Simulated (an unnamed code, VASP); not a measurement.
## One calculation of BiTe, two programs

The input INCAR:

```
PREC = Accurate
ENCUT = 520
EDIFF = 1E-6
ISMEAR = 0
SIGMA = 0.15
LREAL = False
LASPH = True
NELM = 80
ALGO = Normal
ISIF = 2
LWAVE = False
LCHARG = False
GGA = PS
NBANDS = 18
```

The input KPOINTS:

```
Automatic mesh
0
Gamma
  16 16 16
```

File POSCAR:

```
BiTe
1.0
   -0.0479573075      3.1971538327      3.1971538327
    3.1971538327     -0.0479573075      3.1971538327
    3.1491965252      3.1491965252      0.0000000000
Bi Te
1 1
Direct
    0.0000000000      0.0000000000      0.0000000000
    0.5000000000      0.5000000000      0.5000000000
```

Input for the unnamed code:

```yaml
crystal:
  lattice:
    - [-0.0479573075, 3.1971538327, 3.1971538327]
    - [3.1971538327, -0.0479573075, 3.1971538327]
    - [3.1491965252, 3.1491965252, 0.0]
  atoms:
    - { symbol: Bi, position: [0.0, 0.0, 0.0] }
    - { symbol: Te, position: [0.5, 0.5, 0.5] }
basis:
  ecutwfc: 420
kpoints:
  mp_grid: { grid: [16, 16, 16] }
hamiltonian:
  xc: pbesol
scf:
  occupations: { method: gaussian, width: 0.15 }
output:
  forces: true
  stress: true
  eigenvalues: true
```

Change from the starting cell: strain -0.0300 x Voigt [0, 0, 0, 0, 0, 1], atoms carried along.

Alike in both runs: task single point; functional PBEsol; k mesh 16 × 16 × 16; occupations gaussian, width 0.15 eV; no spin polarisation.

```csv
,VASP,unnamed code
version,VASP 6.6.1,unnamed code
potentials or method,"VASP PAW PBE potentials, release 64 (Bi_d, Te)","scalar-relativistic, plane waves, PAW"
plane-wave cutoff (eV),520,420
valence electrons in the cell,21,31
```

|  | VASP | unnamed code | unnamed code less VASP |
| --- | --- | --- | --- |
| gap on the k mesh at the Fermi level (eV) | none | none | - |
| pressure (GPa) | 0.0 | 0.0 | +0.01 |

VASP's potentials were made for PBE, not for PBEsol. A gap of «none» marks a metal or a gap that the smearing closes. VASP's potentials hold 21 valence electrons a cell and the unnamed code's 31, so a difference there can come from the potentials and not from the codes.

Neither program's run includes spin-orbit coupling.

Cost of the runs:

- unnamed code: 43 s of wall time on 1 thread of an Arm Neoverse V1, started by `dft run input.yaml --threads 1 --pin off --max-ram 2560MiB --backend cpu --events-out ev --progress --plain --runs-dir out`.

Each run was timed once on a shared host, so it is rough. A run may also have computed things that aren't shown. The unnamed code was a development build.
